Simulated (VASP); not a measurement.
Crystal: BePd.

```
Be Pd
1.0
     2.81300    0.00000    0.00000
     0.00000    2.81300    0.00000
     0.00000    0.00000    2.81300
Be Pd
1 1
Direct
  0.00000 0.00000 0.00000
  0.50000 0.50000 0.50000
```

| Item | Value |
| --- | --- |
| Program | VASP 6.6.1 |
| Task | relaxation of cell and atoms |
| Functional | LDA |
| Potentials or basis | VASP PAW LDA potentials, release 64 (Be, Pd) |
| Cutoff | 600 eV |
| k mesh | 15 × 15 × 15 |
| Occupations | fermi-dirac, width 0.05 eV |
| Spin | no spin polarisation |

At the start: pressure -7.5 GPa; volume 11.13 Å³/atom.

Problem. How do energy, volume and symmetry change on relaxing?

Solution. Over 3 steps the energy falls by 10.7 meV/atom and the volume is 10.69 Å³/atom (-3.9 %); space group Pm-3m (No. 221, to 0.1 Å) before and after.

The path:
```
step  energy change (eV)  largest force (eV/Å)  pressure (GPa)  volume (Å³)
   1              0.0000                0.0000           -7.53        22.26
   2             -0.0025                0.0000            8.17        20.62
   3             -0.0214                0.0000           -0.05        21.39
```

Final structure:
```
Be Pd
1.0
     2.77580    0.00000    0.00000
     0.00000    2.77580    0.00000
     0.00000    0.00000    2.77580
Be Pd
1 1
Direct
  0.00000 0.00000 0.00000
  0.50000 0.50000 0.50000
```

Cost: the LDA cell relaxation behind this (2 atoms in its input) took 68 s on one MPI rank of Intel Xeon (Emerald Rapids). Command: `mpirun -np 1 vasp_std > vasp.out`. The host was shared with other jobs.
